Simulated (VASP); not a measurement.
# Co (P6_3/mmc) in VASP: single point with LDA

Aim: the single point of Co with LDA.

All numbers are computed with VASP 6.6.1; they aren't measurements. Logs are shortened: lines on timing, memory, paths and dates and some standing lists are left out, and cuts for length are marked.

## Step 1: The cell of the first run

Symmetry: P6_3/mmc, No. 194, hexagonal system. Conventional cell: a = 2.429 Å, b = 2.429 Å, c = 3.918 Å, α = 90.00°, β = 90.00°, γ = 120.00°. Co (site symmetry -6m2) has 12 Co at 2.41 to 2.43 Å within 3.2 Å.

## Step 2: Single point, LDA, collinear spin, ferromagnetic start

INCAR

```
PREC = Accurate
ENCUT = 690
EDIFF = 1E-6
ISMEAR = 0
SIGMA = 0.1
LREAL = F
LASPH = T
NELM = 200
ALGO = Normal
ISIF = 2
LWAVE = F
LCHARG = F
ISPIN = 2
MAGMOM = 1.86 1.86
LORBIT = 11
LMAXMIX = 4
NBANDS = 28
GGA_COMPAT = F
```

KPOINTS

```
regular mesh
0
Gamma
  21 21 10
```

POSCAR

```
Co
1.0
    2.4293434492      0.0000000000      0.0000000000
   -1.2146717246      2.1038731415      0.0000000000
    0.0000000000      0.0000000000      3.9183771336
Co
2
Direct
    0.3333333333      0.6666666667      0.2500000000
    0.6666666667      0.3333333333      0.7500000000
```

Potentials or basis: VASP PAW LDA potentials, release 64 (Co_sv).

Run with:

```bash
$ cat potpaw_LDA.64/Co_sv/POTCAR > POTCAR
$ mpirun -np 1 vasp_std > vasp.out
```

OUTCAR:

```text
PREC = Accurate
   ENCUT = 690
   EDIFF = 1E-6
   ISMEAR = 0
   LREAL = F
   LASPH = T
   NELM = 200
   ISIF = 2
   ISPIN = 2
   LORBIT = 11

 ion  position               nearest neighbor table
   1  0.333  0.667  0.250-   2 2.41   2 2.41   2 2.41   2 2.41   2 2.41   2 2.41
   2  0.667  0.333  0.750-   1 2.41   1 2.41   1 2.41   1 2.41   1 2.41   1 2.41

  LATTYP: Found a hexagonal cell.
 ALAT       =     2.4293434492
 C/A-ratio  =     1.6129366701

  Lattice vectors:

 A1 = (   2.4293434492,   0.0000000000,   0.0000000000)
 A2 = (  -1.2146717246,   2.1038731415,   0.0000000000)
 A3 = (   0.0000000000,   0.0000000000,   3.9183771336)

Analysis of symmetry for initial positions (statically):
=====================================================================
 Subroutine PRICEL returns:
 Original cell was already a primitive cell.

 Routine SETGRP: Setting up the symmetry group for a
 hexagonal supercell.

 Subroutine GETGRP returns: Found 24 space group operations
 (whereof 12 operations were pure point group operations)
 out of a pool of 24 trial point group operations.

The static configuration has the point symmetry D_3d.
 The point group associated with its full space group is D_6h.

Analysis of symmetry for dynamics (positions and initial velocities):
=====================================================================
 Subroutine PRICEL returns:
 Original cell was already a primitive cell.

 Routine SETGRP: Setting up the symmetry group for a
 hexagonal supercell.

 Subroutine GETGRP returns: Found 24 space group operations
 (whereof 12 operations were pure point group operations)
 out of a pool of 24 trial point group operations.

The dynamic configuration has the point symmetry D_3d.
 The point group associated with its full space group is D_6h.

Analysis of structural, dynamic, and magnetic symmetry:
=====================================================================
 Subroutine PRICEL returns:
 Original cell was already a primitive cell.

 Routine SETGRP: Setting up the symmetry group for a
 hexagonal supercell.

 Subroutine GETGRP returns: Found 24 space group operations
 (whereof 12 operations were pure point group operations)
 out of a pool of 24 trial point group operations.

The overall configuration has the point symmetry D_3d.
 The point group associated with its full space group is D_6h.

 Subroutine INISYM returns: Found 24 space group operations
 (whereof 12 operations are pure point group operations),
 and found     1 'primitive' translations

----------------------------------------------------------------------------------------

                                     Primitive cell

  volume of cell :      20.0269

  direct lattice vectors                    reciprocal lattice vectors
     2.429343449  0.000000000  0.000000000     0.411633851  0.237656915  0.000000000
    -1.214671725  2.103873141  0.000000000     0.000000000  0.475313830  0.000000000
     0.000000000  0.000000000  3.918377134     0.000000000  0.000000000  0.255207696

  length of vectors
     2.429343449  2.429343449  3.918377134     0.475313830  0.475313830  0.255207696

  position of ions in fractional coordinates (direct lattice)
     0.333333333  0.666666667  0.250000000
     0.666666667  0.333333333  0.750000000

  ion indices of the primitive-cell ions
   primitive index   ion index
                 1           1
                 2           2

----------------------------------------------------------------------------------------

 KPOINTS: regular mesh

Automatic generation of k-mesh.
 Grid dimensions read from file:
 generate k-points for:   21   21   10

 Generating k-lattice:

  Cartesian coordinates                     Fractional coordinates (reciprocal lattice)
     0.019601612  0.011316996  0.000000000     0.047619048  0.000000000  0.000000000
     0.000000000  0.022633992  0.000000000     0.000000000  0.047619048  0.000000000
     0.000000000  0.000000000  0.025520770     0.000000000  0.000000000  0.100000000

  Length of vectors
     0.022633992  0.022633992  0.025520770

  Shift w.r.t. Gamma in fractional coordinates (k-lattice)
     0.000000000  0.000000000  0.000000000

 Subroutine IBZKPT returns following result:
 ===========================================

 Found    288 irreducible k-points:

 Following reciprocal coordinates:
            Coordinates               Weight
  0.000000  0.000000  0.000000      1.000000
  0.047619  0.000000  0.000000      6.000000
  0.095238  0.000000  0.000000      6.000000
  0.142857  0.000000  0.000000      6.000000
  0.190476  0.000000  0.000000      6.000000
  0.238095  0.000000  0.000000      6.000000
[... 16 lines left out ...]
  0.142857  0.095238  0.000000     12.000000
  0.190476  0.095238  0.000000     12.000000
 [... further k-points ...]
   k-points           NKPTS =    288   k-points in BZ     NKDIM =    288   number of bands    NBANDS=     28
   number of dos      NEDOS =    301   number of ions     NIONS =      2
   total plane-waves  NPLWV =  20736
   dimension x,y,z NGX =    24 NGY =   24 NGZ =   36
   dimension x,y,z NGXF=    48 NGYF=   48 NGZF=   72
   ions per type =               2
   NGX,Y,Z   is equivalent  to a cutoff of  16.42, 16.42, 15.27 a.u.
   NGXF,Y,Z  is equivalent  to a cutoff of  32.85, 32.85, 30.55 a.u.
 SYSTEM =  unknown system
   PREC   = accura    normal or accurate (medium, high low for compatibility)
   ISTART =      0    job   : 0-new  1-cont  2-samecut
   ICHARG =      2    charge: 1-file 2-atom 10-const
   ISPIN  =      2    spin polarized calculation?
   LNONCOLLINEAR =      F non collinear calculations
   LSORBIT =      F    spin-orbit coupling
   LASPH  =      T    aspherical Exc in radial PAW
   ENCUT  =  690.0 eV  50.71 Ry    7.12 a.u.   5.20  5.20  8.39*2*pi/ulx,y,z
   NELM   =    200;   NELMIN=  2; NELMDL= -5     # of ELM steps
   EDIFF  = 0.1E-05   stopping-criterion for ELM
   LREAL  =      F    real-space projection
   EDIFFG = 0.1E-04   stopping-criterion for IOM
   NSW    =      0    number of steps for IOM
   IBRION =     -1    ionic relax: 0-MD 1-quasi-New 2-CG
   NFREE  =      0    steps in history (QN), initial steepest desc. (CG)
   ISIF   =      2    stress and relaxation
   ISYM   =      2    0-nonsym 1-usesym 2-fastsym
   POTIM  = 0.5000    time-step for ionic-motion
   TEBEG  =    0.0;   TEEND  =   0.0 temperature during run
   PSTRESS=    0.0 pullay stress
   NELECT =      34.0000    total number of electrons
   NUPDOWN=      -1.0000    fix difference up-down
   EMIN   =  10.00;   EMAX   =-10.00  energy-range for DOS
   EFERMI =   0.00;   METHOD = LEGACY
   ISMEAR =     0;   SIGMA  =   0.10  broadening in eV -4-tet -1-fermi 0-gaus
   EFERMI_NEDOS =   21; number of points for ismear=-14 and -15
   IALGO  =     38    algorithm
   IMIX   =      4    mixing-type and parameters
     AMIX     =   0.40;   BMIX     =  1.00
     AMIX_MAG =   1.60;   BMIX_MAG =  1.00
  volume/ion in A,a.u.               =      10.01        67.57
  Fermi-wavevector in a.u.,A,eV,Ry     =   1.952973  3.690584 51.894028  3.814103
  Thomas-Fermi vector in A             =   2.979902
   LORBIT       =     11    0 simple, 1 ext, 2 COOP (PROOUT), +10 PAW based schemes
   GGA     = CA    functional components
   LHFCALC =     F    Hartree Fock is set to
   AEXX    =    0.0000 exact exchange contribution
   IVDW    =     0    specifies the selected vdW correction
   LEPSILON=     F    determine dielectric tensor
   LRPA    =     F    only Hartree local field effects (RPA)
 spin polarized calculation
 Gauss-broadening in eV      SIGMA  =   0.10
  energy-cutoff  :      690.00
  volume of cell :       20.03
 maximum number of plane-waves:       841
 NGX is ok and might be reduce to    24

 number of electron      33.9999980 magnetization       3.0008989

 Free energy of the ion-electron system (eV)
  ---------------------------------------------------
  ext. energy  EPLUGINS =         0.00000000
  ---------------------------------------------------
  free energy    TOTEN  =       -16.36017595 eV

  energy without entropy =      -16.35166905  energy(sigma->0) =      -16.35592250

 E-fermi :  12.8195     XC(G=0): -14.8384

 val. band max:       12.8194628682   @ k =   0.1905   0.1429   0.3000
 cond. band min:      12.8227473864   @ k =   0.1905   0.1905   0.1000
 fundamental gap:      0.0032845182
 Fermi energy:        12.8195355238

 spin component 1

 k-point     1 :       0.0000    0.0000    0.0000
  band No.  band energies     occupation
      1     -82.0571      1.00000
      2     -81.9708      1.00000
      3     -46.0706      1.00000
      4     -45.6876      1.00000
      5     -45.6876      1.00000
      6     -45.6222      1.00000
[... 20 lines left out ...]
     27      39.8376      0.00000
     28      39.8376      0.00000
[... 683 lines left out ...]
 k-point    24 :       0.1905    0.0952    0.0000
  band No.  band energies     occupation
      1     -82.0196      1.00000
      2     -81.9559      1.00000
      3     -45.9887      1.00000
      4     -45.8380      1.00000
      5     -45.7996      1.00000
      6     -45.7292      1.00000
[... 20 lines left out ...]
     27      38.9969      0.00000
     28      40.3733      0.00000

 [... further k-points ...]

 spin component 2

 k-point     1 :       0.0000    0.0000    0.0000
  band No.  band energies     occupation
      1     -80.2955      1.00000
      2     -80.2040      1.00000
      3     -44.3829      1.00000
      4     -43.9776      1.00000
      5     -43.9776      1.00000
      6     -43.9082      1.00000
[... 20 lines left out ...]
     27      40.2959      0.00000
     28      40.2959      0.00000
[... 683 lines left out ...]
 k-point    24 :       0.1905    0.0952    0.0000
  band No.  band energies     occupation
      1     -80.2558      1.00000
      2     -80.1882      1.00000
      3     -44.2949      1.00000
      4     -44.1390      1.00000
      5     -44.0982      1.00000
      6     -44.0222      1.00000
[... 20 lines left out ...]
     27      39.3451      0.00000
     28      40.8378      0.00000

 [... further k-points ...]
[... 5 lines left out ...]
  --------------------------------------------------------------------------------------
  -------------------------------------------------------------------------------------
  Total       -0.1487861     -0.1487861     -0.1742446      0.0000000      0.0000000      0.0000000
  in kB      -11.9030511    -11.9030511    -13.9397569      0.0000000      0.0000000      0.0000000
  external PRESSURE =     -12.5819530 kB  Pullay stress =       0.0000000 kB

 VOLUME and BASIS-vectors are now :
 -----------------------------------------------------------------------------
  energy-cutoff  :      690.00
  volume of cell :       20.03
      direct lattice vectors                 reciprocal lattice vectors
     2.429343449  0.000000000  0.000000000     0.411633851  0.237656915  0.000000000
    -1.214671725  2.103873141  0.000000000     0.000000000  0.475313830  0.000000000
     0.000000000  0.000000000  3.918377134     0.000000000  0.000000000  0.255207696

 POSITION                                       TOTAL-FORCE (eV/Angst)
 -----------------------------------------------------------------------------------
     -0.00000      1.40258      0.97959         0.000000     -0.000000      0.000000
      1.21467      0.70129      2.93878        -0.000000      0.000000      0.000000
 -----------------------------------------------------------------------------------
    total drift:                               -0.000000      0.000000     -0.000000

  FREE ENERGIE OF THE ION-ELECTRON SYSTEM (eV)
  ---------------------------------------------------
  free  energy   TOTEN  =       -16.3601759537 eV

  energy  without entropy=      -16.3516690498  energy(sigma->0) =      -16.35592250

 total charge

# of ion       s       p       d       tot
------------------------------------------
    1        2.264   6.139   6.733  15.136
    2        2.264   6.139   6.733  15.136
--------------------------------------------------
tot          4.529  12.278  13.466  30.272

 magnetization (x)

# of ion       s       p       d       tot
------------------------------------------
    1       -0.005  -0.011   1.548   1.532
    2       -0.005  -0.011   1.548   1.532
--------------------------------------------------
tot         -0.010  -0.022   3.097   3.064
```

Run time: 3.5 min. Hardware: 1 thread of Intel Xeon 6975P-C (Granite Rapids), shared host; peak memory 0.39 GiB.

What came out:

* Free energy: -16.3602 eV
* Pressure: -1.3 GPa
* Net moment: 3.00 μB per cell
* Site moments: Co +1.53 μB
* Valence electrons inside the program's atomic spheres: Co 15.14

Stress tensor (GPa, compression positive):
```
-1.19  0.00  0.00
 0.00 -1.19  0.00
 0.00  0.00 -1.39
```
